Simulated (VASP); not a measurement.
# RaAsPd (P-6m2) in VASP: single point with PBEsol

Aim: the single point of RaAsPd with PBEsol.

All numbers are computed with VASP 6.6.1; they aren't measurements. Logs are shortened: lines on timing, memory, paths and dates and some standing lists are left out, and cuts for length are marked.

## 1. The cell of the first run

It takes space group P-6m2 (No. 187, hexagonal). Conventional cell: a = 4.347 Å, b = 4.347 Å, c = 4.876 Å, α = 90.00°, β = 90.00°, γ = 120.00°. Within 3.3 Å of As (site symmetry -6m2) lie 3 Pd at 2.51 Å. Ra (site symmetry -6m2) has 6 As at 3.50 Å and 6 Pd at 3.50 Å and 6 Ra at 4.35 Å within 4.6 Å. Within 3.3 Å of Pd (site symmetry -6m2) lie 3 As at 2.51 Å.

## 2. Single point, PBEsol

File POSCAR:

```
RaAsPd
1.0
    4.3467202406     -0.0000000001      0.0000000000
   -2.1733601202      3.7643701515      0.0000000000
    0.0000000000      0.0000000000      4.8764456508
As Ra Pd
1 1 1
Direct
    0.6666666667      0.3333333333      0.5000000000
    0.0000000000      0.0000000000      0.0000000000
    0.3333333333      0.6666666667      0.5000000000
```

File INCAR.step1:

```
SYSTEM = RaAsPd
PREC = Accurate
ENCUT = 520
EDIFF = 1E-7
ISMEAR = 0
SIGMA = 0.05
LREAL = .False.
LASPH = .True.
NELM = 100
ALGO = Normal
ISIF = 2
LWAVE = .False.
LCHARG = .True.
LMAXMIX = 4
GGA = PS
NBANDS = 20
```

File KPOINTS.step1:

```
regular mesh
0
Gamma
  8 8 6
  0 0 0
```

File INCAR.step2:

```
SYSTEM = RaAsPd
PREC = Accurate
ENCUT = 520
EDIFF = 1E-7
ISMEAR = -5
SIGMA = 0.05
LREAL = .False.
LASPH = .True.
NELM = 100
ALGO = Normal
ISIF = 2
LWAVE = .False.
LCHARG = .False.
LMAXMIX = 4
GGA = PS
LORBIT = 11
NEDOS = 1001
ICHARG = 11
```

File KPOINTS.step2:

```
regular mesh
0
Gamma
  12 12 9
  0 0 0
```

Potentials or basis: VASP PAW PBE potentials, release 64 (As, Ra_sv, Pd).

On the command line:

```sh
> cat potpaw_PBE.64/As/POTCAR potpaw_PBE.64/Ra_sv/POTCAR potpaw_PBE.64/Pd/POTCAR > POTCAR
> cp INCAR.step1 INCAR
> cp KPOINTS.step1 KPOINTS
> mpirun -np 1 vasp_std > vasp.out
> cp INCAR.step2 INCAR
> cp KPOINTS.step2 KPOINTS
> mpirun -np 1 vasp_std > vasp.out
```

OUTCAR:

```text
SYSTEM = RaAsPd
   PREC = Accurate
   ENCUT = 520
   EDIFF = 1E-7
   ISMEAR = -5
   LREAL = .False.
   LASPH = .True.
   NELM = 100
   ISIF = 2
   GGA = PS
   LORBIT = 11
   ICHARG = 11

 ion  position               nearest neighbor table
   1  0.667  0.333  0.500-   3 2.51   3 2.51   3 2.51
   2  0.000  0.000  0.000-   3 3.50   3 3.50   3 3.50   3 3.50   3 3.50   3 3.50
   3  0.333  0.667  0.500-   1 2.51   1 2.51   1 2.51   2 3.50   2 3.50   2 3.50   2 3.50   2 3.50
                             2 3.50

  LATTYP: Found a hexagonal cell.
 ALAT       =     4.3467202406
 C/A-ratio  =     1.1218678408

  Lattice vectors:

 A1 = (   4.3467202406,  -0.0000000001,   0.0000000000)
 A2 = (  -2.1733601202,   3.7643701515,   0.0000000000)
 A3 = (   0.0000000000,   0.0000000000,   4.8764456508)

Analysis of symmetry for initial positions (statically):
=====================================================================
 Subroutine PRICEL returns:
 Original cell was already a primitive cell.

 Routine SETGRP: Setting up the symmetry group for a
 hexagonal supercell.

 Subroutine GETGRP returns: Found 12 space group operations
 (whereof 12 operations were pure point group operations)
 out of a pool of 24 trial point group operations.

The static configuration has the point symmetry D_3h.

Analysis of symmetry for dynamics (positions and initial velocities):
=====================================================================
 Subroutine PRICEL returns:
 Original cell was already a primitive cell.

 Routine SETGRP: Setting up the symmetry group for a
 hexagonal supercell.

 Subroutine GETGRP returns: Found 12 space group operations
 (whereof 12 operations were pure point group operations)
 out of a pool of 24 trial point group operations.

The dynamic configuration has the point symmetry D_3h.

 Subroutine INISYM returns: Found 12 space group operations
 (whereof 12 operations are pure point group operations),
 and found     1 'primitive' translations

----------------------------------------------------------------------------------------

                                     Primitive cell

  volume of cell :      79.7916

  direct lattice vectors                    reciprocal lattice vectors
     4.346720241 -0.000000000  0.000000000     0.230058514  0.132824345  0.000000000
    -2.173360120  3.764370152  0.000000000     0.000000000  0.265648690  0.000000000
     0.000000000  0.000000000  4.876445651     0.000000000  0.000000000  0.205067394

[... 97 lines left out ...]
   PSTRESS=    0.0 pullay stress
   NELECT =      25.0000    total number of electrons
   NUPDOWN=      -1.0000    fix difference up-down
   EMIN   =  10.00;   EMAX   =-10.00  energy-range for DOS
   EFERMI =   0.00;   METHOD = LEGACY
   ISMEAR =    -5;   SIGMA  =   0.05  broadening in eV -4-tet -1-fermi 0-gaus
   EFERMI_NEDOS =   21; number of points for ismear=-14 and -15
   IALGO  =     38    algorithm
   IMIX   =      4    mixing-type and parameters
     AMIX     =   0.40;   BMIX     =  1.00
     AMIX_MAG =   1.60;   BMIX_MAG =  1.00
  volume/ion in A,a.u.               =      26.60       179.49
  Fermi-wavevector in a.u.,A,eV,Ry     =   1.111908  2.101202 16.821433  1.236340
  Thomas-Fermi vector in A             =   2.248477
   LORBIT       =     11    0 simple, 1 ext, 2 COOP (PROOUT), +10 PAW based schemes
   GGA     = PS    functional components
   LHFCALC =     F    Hartree Fock is set to
   AEXX    =    0.0000 exact exchange contribution
   IVDW    =     0    specifies the selected vdW correction
   LEPSILON=     F    determine dielectric tensor
   LRPA    =     F    only Hartree local field effects (RPA)
 non-spin polarized calculation
 Fermi weights with tetrahedron method with Bloechl corrections
  energy-cutoff  :      520.00
  volume of cell :       79.79
 maximum number of plane-waves:      2166

 number of electron      24.9999998 magnetization

 Free energy of the ion-electron system (eV)
  ---------------------------------------------------
  ext. energy  EPLUGINS =         0.00000000
  ---------------------------------------------------
  free energy    TOTEN  =       -15.13951855 eV

  energy without entropy =      -15.13951855  energy(sigma->0) =      -15.13951855

 E-fermi :   5.2469     XC(G=0): -10.2955

 val. band max:        5.2621146318   @ k =   0.3333   0.3333   0.2222
 cond. band min:       5.2144245328   @ k =   0.1667   0.1667   0.0000
 fundamental gap:     -0.0476900990
 Fermi energy:         5.2469029782

 k-point     1 :       0.0000    0.0000    0.0000
  band No.  band energies     occupation
      1     -23.9077      2.00000
      2      -5.8002      2.00000
      3      -5.5182      2.00000
      4      -5.4652      2.00000
      5      -5.4652      2.00000
      6       1.2243      2.00000
[... 433 lines left out ...]
      3      -5.7454      2.00000
      4      -5.6132      2.00000
      5      -4.4674      2.00000
      6       0.9430      2.00000
[... 8 lines left out ...]
     15       8.6941      0.00000
     16       9.0944      0.00000

 [... further k-points ...]

------------------------ aborting loop because EDIFF is reached ----------------------------------------

  FORCE on cell =-STRESS in cart. coord.  units (eV):
  Direction    XX          YY          ZZ          XY          YZ          ZX
  --------------------------------------------------------------------------------------
  -------------------------------------------------------------------------------------
  Total        0.0952155      0.0952155     -0.1090902      0.0000000      0.0000000     -0.0000000
  in kB        1.9118808      1.9118808     -2.1904787      0.0000000      0.0000000     -0.0000000
  external PRESSURE =       0.5444277 kB  Pullay stress =       0.0000000 kB

 VOLUME and BASIS-vectors are now :
 -----------------------------------------------------------------------------
  energy-cutoff  :      520.00
  volume of cell :       79.79
      direct lattice vectors                 reciprocal lattice vectors
     4.346720241 -0.000000000  0.000000000     0.230058514  0.132824345  0.000000000
    -2.173360120  3.764370152  0.000000000     0.000000000  0.265648690  0.000000000
     0.000000000  0.000000000  4.876445651     0.000000000  0.000000000  0.205067394

 POSITION                                       TOTAL-FORCE (eV/Angst)
 -----------------------------------------------------------------------------------
      2.17336      1.25479      2.43822        -0.000000      0.000000      0.000000
      0.00000      0.00000      0.00000        -0.000000      0.000000      0.000000
     -0.00000      2.50958      2.43822         0.000000      0.000000      0.000000
 -----------------------------------------------------------------------------------
    total drift:                                0.001804     -0.001041     -0.000000

  FREE ENERGIE OF THE ION-ELECTRON SYSTEM (eV)
  ---------------------------------------------------
  free  energy   TOTEN  =       -15.1395185491 eV

  energy  without entropy=      -15.1395185491  energy(sigma->0) =      -15.13951855

 total charge

# of ion       s       p       d       f       tot
--------------------------------------------------
    1        1.215   1.506   0.045   0.000   2.767
    2        1.988   5.243   0.234   0.038   7.503
    3        0.517   0.392   8.596   0.000   9.505
--------------------------------------------------
tot          3.720   7.142   8.875   0.038  19.775
```

OUTCAR.step1:

```text
SYSTEM = RaAsPd
   PREC = Accurate
   ENCUT = 520
   EDIFF = 1E-7
   ISMEAR = 0
   LREAL = .False.
[... 779 lines left out ...]
      2.17336      1.25479      2.43822        -0.000000      0.000000      0.000000
      0.00000      0.00000      0.00000         0.000000      0.000000      0.000000
     -0.00000      2.50958      2.43822        -0.000000     -0.000000      0.000000
 -----------------------------------------------------------------------------------
    total drift:                                0.000001     -0.000000     -0.000000

  FREE ENERGIE OF THE ION-ELECTRON SYSTEM (eV)
  ---------------------------------------------------
  free  energy   TOTEN  =       -15.1498312582 eV

  energy  without entropy=      -15.1471785420  energy(sigma->0) =      -15.14850490
```

It took 2 min on 1 thread of Intel Xeon Platinum 8488C (Sapphire Rapids), shared host; peak memory 0.32 GiB.

What came out:

* Valence electrons inside the program's atomic spheres: As 2.77; Ra 7.50; Pd 9.51

Caveat: the PAW data sets were made with another functional, which shifts forces and pressure a little; spin-orbit coupling is left out, which moves the levels of the heavy elements.
